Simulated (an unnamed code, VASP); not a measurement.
AlIn2Sb2As: VASP beside the unnamed code

The input INCAR:

```
PREC     = Accurate       # precision mode
ENCUT    = 600            # plane-wave cutoff, eV
EDIFF    = 1E-6           # SCF threshold, eV
ISMEAR   = 0              # smearing method
SIGMA    = 0.1            # smearing width, eV
LREAL    = F              # projectors in reciprocal space
LASPH    = T              # aspherical terms in the spheres
NELM     = 80             # most SCF steps
ALGO     = Normal         # electronic algorithm
ISIF     = 3              # what is computed and relaxed
LWAVE    = F              # write WAVECAR
LCHARG   = F              # write CHGCAR
GGA      = PE             # functional
IBRION   = 2              # ionic algorithm
NSW      = 90             # ionic steps
EDIFFG   = -0.04          # ionic threshold
```

File KPOINTS:

```
regular mesh
0
Gamma
  4 4 6
```

The input POSCAR:

```
AlIn2Sb2As
1.0
    3.3829038200     -5.7114377300      0.0000000000
    3.3829038200      5.7114377300      0.0000000000
    0.0000000000      0.0000000000      3.6166252800
Al In Sb As
1 2 2 1
Direct
    0.0000000000      0.0000000000      0.0000000000
    0.5000000000      0.0000000000      0.5000000000
    0.0000000000      0.5000000000      0.5000000000
    0.6717090000      0.3282910000      0.0000000000
    0.3282910000      0.6717090000      0.0000000000
    0.5000000000      0.5000000000      0.5000000000
```

Input for the unnamed code:

```yaml
crystal:
  lattice:
    - [3.38290382, -5.71143773, 0.0]
    - [3.38290382, 5.71143773, 0.0]
    - [0.0, 0.0, 3.61662528]
  atoms:
    - { symbol: Al, position: [0.0, 0.0, 0.0] }
    - { symbol: In, position: [0.5, 0.0, 0.5] }
    - { symbol: In, position: [0.0, 0.5, 0.5] }
    - { symbol: Sb, position: [0.671709, 0.328291, 0.0] }
    - { symbol: Sb, position: [0.328291, 0.671709, 0.0] }
    - { symbol: As, position: [0.5, 0.5, 0.5] }
basis:
  ecutwfc: 420
kpoints:
  mp_grid: { grid: [4, 4, 6] }
hamiltonian:
  xc: pbe
scf:
  occupations: { method: gaussian, width: 0.1 }
  lower_state_search: "off"
output:
  forces: true
  stress: true
  eigenvalues: true
relax:
  adjacent_minimum: "off"
  f_tol: 0.04
  max_steps: 70
  cell: { stress_tol: 0.4 }
```

Change from the starting cell: species swapped into the CeB2Ru2Rh type (Cmmm, No. 65).

Alike in both runs: task relaxation of cell and atoms; functional PBE; k mesh 4 × 4 × 6; occupations gaussian, width 0.1 eV; no spin polarisation.

|  | VASP | unnamed code |
| --- | --- | --- |
| version | VASP 6.6.1 | unnamed code |
| potentials or method | VASP PAW PBE potentials, release 64 (Al, In_d, Sb, As), cutoff 600 eV | scalar-relativistic, plane waves, PAW |
| valence electrons in the cell | 44 | 74 |

```csv
,VASP,unnamed code,unnamed code less VASP
"gap on the k mesh at the Fermi level, each at its own relaxed structure (eV)",none,none,-
relaxed volume (Å³/atom),29.00,29.94,+0.938
relaxed cell length with the largest relative difference (Å),5.676,8.506,+2.8295
```

A gap of «none» marks a metal or a gap that the smearing closes. One of these differences is far larger than is usual between the two programs; its cause wasn't traced. VASP's potentials hold 44 valence electrons a cell and the unnamed code's 74, so a difference there can come from the potentials and not from the codes.

Spin-orbit coupling is off throughout. Noted on VASP's run: the volume moved by over 15 %.

How long it took:

- unnamed code: 268 s of wall time on 1 thread of an Arm Neoverse V2, started by `dft run input.yaml --threads 1 --pin off --max-ram 2560MiB --backend cpu --events-out ev --progress --plain --runs-dir out`.

Each run was timed once on a host shared with other jobs, which can slow it. The unnamed code's time covers its whole relaxation, of 24 steps. The unnamed code was a development build.
